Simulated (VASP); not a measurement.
# Be16HS16 (a cell with a defect) in VASP: further runs, part 2 of 2

VASP 6.6.1.

## (3) Single point, PBE (with an interstitial atom, then relaxed in part)

INCAR reads:

```
SYSTEM = Be16HS16
PREC     = Accurate       ! precision mode
ENCUT    = 520            ! plane-wave cutoff, eV
EDIFF    = 1E-6           ! SCF threshold, eV
ISMEAR   = 0              ! smearing method
SIGMA    = 0.01           ! smearing width, eV
LREAL    = Auto         
LASPH    = .True.         ! aspherical terms in the spheres
NELM     = 80             ! most SCF steps
ALGO     = Normal         ! electronic algorithm
ISIF     = 2              ! what is computed and relaxed
LWAVE    = .False.        ! write WAVECAR
LCHARG   = .False.        ! write CHGCAR
GGA      = PE             ! functional
NELECT   = 130.0        
NBANDS   = 86             ! bands
```

KPOINTS reads:

```
Automatic mesh
0
Gamma
  2 2 2
  0.5 0.5 0.5
```

POSCAR reads:

```
Be16HS16
1.0
    4.8761188970      4.8761188970      4.8761188970
   -4.8761188970     -4.8761188970      4.8761188970
    4.8761188970     -4.8761188970     -4.8761188970
Be S H
16 16 1
Direct
    0.7421490123      0.2421490123      0.0000000000
    0.0094118134      0.0000000000      0.0000000000
    0.7500000000      0.5000000000      0.7500000000
    0.0000000000      0.2500000000      0.7500000000
    0.2578509877      0.0000000000      0.7578509877
    0.2578509877      0.7578509877      0.0000000000
    0.5000000000      0.5094118134      0.0000000000
    0.7421490123      0.0000000000      0.2421490123
    0.7500000000      0.7500000000      0.5000000000
   -0.0094118134      0.4905881866      0.4905881866
    0.2500000000      0.2500000000      0.5000000000
    0.5000000000      0.0000000000      0.5094118134
    0.5000000000      0.7578509877      0.7578509877
    0.0000000000      0.7500000000      0.2500000000
    0.2500000000      0.5000000000      0.2500000000
    0.5000000000      0.2421490123      0.2421490123
    0.7508732303      0.2508732303      0.7539326868
    0.0030594565      0.0000000000      0.7491267697
    0.7460673132      0.4969405435      0.4969405435
   -0.0030594565      0.2460673132      0.4969405435
    0.2491267697      0.0000000000      0.5030594565
    0.2362766453      0.7362766453      0.7362766453
    0.5000000000      0.5030594565      0.7491267697
    0.7637233547      0.0000000000      0.0000000000
    0.7508732303      0.7539326868      0.2508732303
   -0.0030594565      0.4969405435      0.2460673132
    0.2539326868      0.2508732303      0.2508732303
    0.5000000000      0.0000000000      0.2637233547
    0.5000000000      0.7491267697      0.5030594565
    0.0030594565      0.7491267697      0.0000000000
    0.2491267697      0.5030594565      0.0000000000
    0.5000000000      0.2637233547      0.0000000000
    0.5000000000      0.0000000000      0.0000000000
```

Potentials or basis: VASP PAW PBE potentials, release 64 (Be, S, H).

Command:

```sh
$ cat potpaw_PBE.64/Be/POTCAR potpaw_PBE.64/S/POTCAR potpaw_PBE.64/H/POTCAR > POTCAR
$ mpirun -np 1 vasp_std > vasp.out
```

OUTCAR:

```text
SYSTEM = Be16HS16
   PREC = Accurate
   ENCUT = 520
   EDIFF = 1E-6
   ISMEAR = 0
   LREAL = Auto
   LASPH = .True.
   NELM = 80
   ISIF = 2
   GGA = PE
   NELECT = 130.0

 ion  position               nearest neighbor table
   1  0.742  0.242  0.000-  24 2.11  32 2.11  26 2.13  17 2.13
   2  0.009  0.000  0.000-  24 2.08  18 2.10  27 2.10  30 2.10
   3  0.750  0.500  0.750-  19 2.12  23 2.12  30 2.12  17 2.12
   4  0.000  0.250  0.750-  18 2.12  20 2.12  31 2.12  17 2.12
   5  0.258  0.000  0.758-  22 2.11  32 2.11  18 2.13  21 2.13
   6  0.258  0.758  0.000-  22 2.11  28 2.11  30 2.13  31 2.13
[... 24 lines left out ...]
  31  0.249  0.503  0.000-   7 2.10   4 2.12  15 2.12   6 2.13
  32  0.500  0.264  0.000-   7 2.08   5 2.11   1 2.11  16 2.11
  33  0.500  0.000  0.000-

  LATTYP: Found a body centered cubic cell.
 ALAT       =     9.7522377940

  Lattice vectors:

 A1 = (   4.8761188970,   4.8761188970,   4.8761188970)
 A2 = (  -4.8761188970,  -4.8761188970,   4.8761188970)
 A3 = (   4.8761188970,  -4.8761188970,  -4.8761188970)

Analysis of symmetry for initial positions (statically):
=====================================================================
 Subroutine PRICEL returns:
 Original cell was already a primitive cell.

 Routine SETGRP: Setting up the symmetry group for a
 body centered cubic supercell.

 Subroutine GETGRP returns: Found 24 space group operations
 (whereof  6 operations were pure point group operations)
 out of a pool of 48 trial point group operations.

The static configuration has the point symmetry C_3v.
 The point group associated with its full space group is T_d .

Analysis of symmetry for dynamics (positions and initial velocities):
=====================================================================
 Subroutine PRICEL returns:
 Original cell was already a primitive cell.

 Routine SETGRP: Setting up the symmetry group for a
 body centered cubic supercell.

 Subroutine GETGRP returns: Found 24 space group operations
[... 175 lines left out ...]
 Gauss-broadening in eV      SIGMA  =   0.01
  energy-cutoff  :      520.00
  volume of cell :      463.75
 maximum number of plane-waves:     12532
 NGX is ok and might be reduce to    64

 number of electron     129.9999998 magnetization

 Free energy of the ion-electron system (eV)
  ---------------------------------------------------
  ext. energy  EPLUGINS =         0.00000000
  ---------------------------------------------------
  free energy    TOTEN  =      -153.61769222 eV

  energy without entropy =     -153.61769222  energy(sigma->0) =     -153.61769222

 E-fermi :   6.8612     XC(G=0):  -9.7470

 val. band max:        6.8103309185   @ k =  -0.2500   0.2500   0.2500
 cond. band min:       7.6449787245   @ k =  -0.2500   0.2500   0.2500
 fundamental gap:      0.8346478060
 Fermi energy:         6.8612405230

 k-point     1 :       0.2500    0.2500    0.2500
  band No.  band energies     occupation
      1      -8.9605      2.00000
      2      -8.9605      2.00000
      3      -8.9605      2.00000
      4      -8.8783      2.00000
      5      -7.8256      2.00000
      6      -7.8256      2.00000
[... 69 lines left out ...]
     76       8.8194      0.00000
     77       9.0732      0.00000

 k-point     2 :      -0.2500    0.2500    0.2500
  band No.  band energies     occupation
      1      -9.3647      2.00000
      2      -8.5839      2.00000
      3      -8.5533      2.00000
      4      -8.5533      2.00000
      5      -8.5017      2.00000
      6      -8.0716      2.00000
[... 69 lines left out ...]
     76       9.8596      0.00000
     77       9.8596      0.00000
 [bands above 77 left out]

------------------------ aborting loop because EDIFF is reached ----------------------------------------

  FORCE on cell =-STRESS in cart. coord.  units (eV):
  Direction    XX          YY          ZZ          XY          YZ          ZX
  --------------------------------------------------------------------------------------
  -------------------------------------------------------------------------------------
  Total       11.6875998     11.6875998     11.6875998     -0.0000000      0.0000000     -0.0000000
  in kB       40.3787679     40.3787679     40.3787679     -0.0000000      0.0000000     -0.0000000
  external PRESSURE =      40.3787679 kB  Pullay stress =       0.0000000 kB

 VOLUME and BASIS-vectors are now :
 -----------------------------------------------------------------------------
  energy-cutoff  :      520.00
  volume of cell :      463.75
      direct lattice vectors                 reciprocal lattice vectors
     4.876118897  4.876118897  4.876118897     0.102540568  0.000000000  0.102540568
    -4.876118897 -4.876118897  4.876118897     0.000000000 -0.102540568  0.102540568
     4.876118897 -4.876118897 -4.876118897     0.102540568 -0.102540568  0.000000000

 POSITION                                       TOTAL-FORCE (eV/Angst)
 -----------------------------------------------------------------------------------
      2.43806      2.43806      4.79955         0.000000     -0.000000      0.009564
      0.04589      0.04589      0.04589         0.004446      0.004446      0.004446
      4.87612     -2.43806      2.43806         0.000000     -0.000000      0.000000
      2.43806     -4.87612     -2.43806         0.000000     -0.000000      0.000000
      4.95268     -2.43806     -2.43806        -0.009564     -0.000000      0.000000
     -2.43806     -2.43806      4.95268         0.000000     -0.000000     -0.009564
[... 25 lines left out ...]
      1.15211      1.15211      3.72401        -0.003922     -0.003922      0.003922
      2.43806      2.43806      2.43806         0.000000     -0.000000      0.000000
 -----------------------------------------------------------------------------------
    total drift:                                0.000003     -0.000003      0.000003

  FREE ENERGIE OF THE ION-ELECTRON SYSTEM (eV)
  ---------------------------------------------------
  free  energy   TOTEN  =      -153.6176922250 eV

  energy  without entropy=     -153.6176922250  energy(sigma->0) =     -153.61769222
```

Run time: 2.2 min. Hardware: 1 thread of Intel Xeon 6975P-C (Granite Rapids), shared host; peak memory 0.57 GiB.

Results:

```
Free energy   : -153.6177 eV
Largest force : 0.033 eV/Å
```

Forces in eV/Å, atoms in the order of the input:
```
Be   0.000  0.000  0.010
Be   0.004  0.004  0.004
Be   0.000  0.000  0.000
Be   0.000  0.000  0.000
Be  -0.010  0.000  0.000
Be   0.000  0.000 -0.010
Be  -0.004 -0.004  0.004
Be   0.010  0.000  0.000
Be   0.000  0.000  0.000
Be  -0.004  0.004 -0.004
Be   0.000  0.000  0.000
Be   0.004 -0.004 -0.004
Be   0.000  0.010  0.000
Be   0.000  0.000  0.000
Be   0.000  0.000  0.000
Be   0.000 -0.010  0.000
S   -0.019  0.019 -0.020
S    0.020 -0.019 -0.019
S    0.019  0.020  0.019
S   -0.020 -0.019  0.019
S    0.020  0.019  0.019
S   -0.004  0.004 -0.004
S    0.019 -0.020 -0.019
S    0.004  0.004  0.004
S   -0.020  0.019 -0.019
S    0.019 -0.019 -0.020
S   -0.019  0.020 -0.019
S    0.004 -0.004 -0.004
S   -0.019 -0.020  0.019
S   -0.019 -0.019  0.020
S    0.019  0.019  0.020
S   -0.004 -0.004  0.004
H    0.000  0.000  0.000
```

Caveat: the cell carries a net charge on a neutralising background, which shifts energy and pressure; the cell differs from its parent crystal (with an interstitial atom, then relaxed in part); the cell is charged against a uniform background, so pressure and absolute levels hang on convention.

## (4) Single point, PBE, collinear spin (with an interstitial atom, then relaxed in part)

INCAR reads:

```
SYSTEM = Be16HS16
PREC = Accurate
ENCUT = 520
EDIFF = 1E-7
ISMEAR = 0
SIGMA = 0.01
LREAL = Auto
LASPH = .TRUE.
NELM = 150
ALGO = Normal
ISIF = 2
LWAVE = .FALSE.
LCHARG = .FALSE.
ISPIN = 2
MAGMOM = 0.091 0 0 0 0.091 0.091 0 0.091 0 0 0 0 0.091 0 0 0.091 0 0 0 0 0 0.091 0 0.091 0 0 0 0.091 0 0 0 0.091 0.091
LORBIT = 11
GGA = PE
NBANDS = 90
```

KPOINTS is that of step 3.

POSCAR reads:

```
Be16HS16
1.0
    4.8761188970      4.8761188970      4.8761188970
   -4.8761188970     -4.8761188970      4.8761188970
    4.8761188970     -4.8761188970     -4.8761188970
Be S H
16 16 1
Direct
    0.7505458926      0.2505458926      0.0000000000
    0.0036195846      0.0000000000      0.0000000000
    0.7500000000      0.5000000000      0.7500000000
    0.0000000000      0.2500000000      0.7500000000
    0.2494541074      0.0000000000      0.7494541074
    0.2494541074      0.7494541074      0.0000000000
    0.5000000000      0.5036195846      0.0000000000
    0.7505458926      0.0000000000      0.2505458926
    0.7500000000      0.7500000000      0.5000000000
   -0.0036195846      0.4963804154      0.4963804154
    0.2500000000      0.2500000000      0.5000000000
    0.5000000000      0.0000000000      0.5036195846
    0.5000000000      0.7494541074      0.7494541074
    0.0000000000      0.7500000000      0.2500000000
    0.2500000000      0.5000000000      0.2500000000
    0.5000000000      0.2505458926      0.2505458926
    0.7503775054      0.2503775054      0.7505105455
    0.0001330400      0.0000000000      0.7496224946
    0.7494894545      0.4998669600      0.4998669600
   -0.0001330400      0.2494894545      0.4998669600
    0.2496224946      0.0000000000      0.5001330400
    0.2463695511      0.7463695511      0.7463695511
    0.5000000000      0.5001330400      0.7496224946
    0.7536304489      0.0000000000      0.0000000000
    0.7503775054      0.7505105455      0.2503775054
   -0.0001330400      0.4998669600      0.2494894545
    0.2505105455      0.2503775054      0.2503775054
    0.5000000000      0.0000000000      0.2536304489
    0.5000000000      0.7496224946      0.5001330400
    0.0001330400      0.7496224946      0.0000000000
    0.2496224946      0.5001330400      0.0000000000
    0.5000000000      0.2536304489      0.0000000000
    0.5000000000      0.0000000000      0.0000000000
```

Command:

```sh
$ cat potpaw_PBE.64/Be/POTCAR potpaw_PBE.64/S/POTCAR potpaw_PBE.64/H/POTCAR > POTCAR
$ mpirun -np 1 vasp_std > vasp.out
```

It took 5 min on 1 thread of Intel Xeon 6975P-C (Granite Rapids), shared host; peak memory 0.79 GiB.

Results (log left out):

| Property | Result |
| --- | --- |
| Free energy | -160.5876 eV |
| Pressure | 0.7 GPa |
| Largest force | 0.020 eV/Å |
| Band gap on the k mesh | 1.31 eV |
| Net moment | 1.00 μB per cell |
| Site moments | Be +0.01, +0.03, +0.00 (each value once); S +0.00, +0.02 (each value once); H +0.29 μB |
| Valence electrons inside the program's atomic spheres | Be 1.01, 1.04, 1.02 (each value once); S 3.83, 3.81 (each value once); H 0.46 |

Forces on the atoms (eV/Å):
```
Be   0.000  0.000  0.020
Be   0.001  0.001  0.001
Be   0.000  0.000  0.000
Be   0.000  0.000  0.000
Be  -0.020  0.000  0.000
Be   0.000  0.000 -0.020
Be  -0.001 -0.001  0.001
Be   0.020  0.000  0.000
Be   0.000  0.000  0.000
Be  -0.001  0.001 -0.001
Be   0.000  0.000  0.000
Be   0.001 -0.001 -0.001
Be   0.000  0.020  0.000
Be   0.000  0.000  0.000
Be   0.000  0.000  0.000
Be   0.000 -0.020  0.000
S    0.007 -0.007 -0.004
S    0.004  0.007  0.007
S   -0.007  0.004 -0.007
S   -0.004  0.007 -0.007
S    0.004 -0.007 -0.007
S    0.002 -0.002  0.002
S   -0.007 -0.004  0.007
S   -0.002 -0.002 -0.002
S   -0.004 -0.007  0.007
S   -0.007  0.007 -0.004
S    0.007  0.004  0.007
S   -0.002  0.002  0.002
S    0.007 -0.004 -0.007
S    0.007  0.007  0.004
S   -0.007 -0.007  0.004
S    0.002  0.002 -0.002
H    0.000  0.000  0.000
```

Levels at points of the mesh, in eV from the valence-band top:
Spin up:
```csv
k point,band 62,band 63,band 64,band 65,band 66,band 67,band 68,band 69
"(0.25, 0.25, 0.25)",-2.25,-2.25,-2.25,-0.18,3.02,3.02,3.02,3.07
```
Spin down:
| k point | band 60 | band 61 | band 62 | band 63 | band 64 | band 65 | band 66 | band 67 | band 68 | band 69 |
| --- | --- | --- | --- | --- | --- | --- | --- | --- | --- | --- |
| (0.25, 0.25, 0.25) | -2.25 | -2.25 | -2.24 | -2.24 | -2.24 | 1.31 | 3.05 | 3.05 | 3.05 | 3.09 |

Caveat: the cell differs from its parent crystal (with an interstitial atom, then relaxed in part).
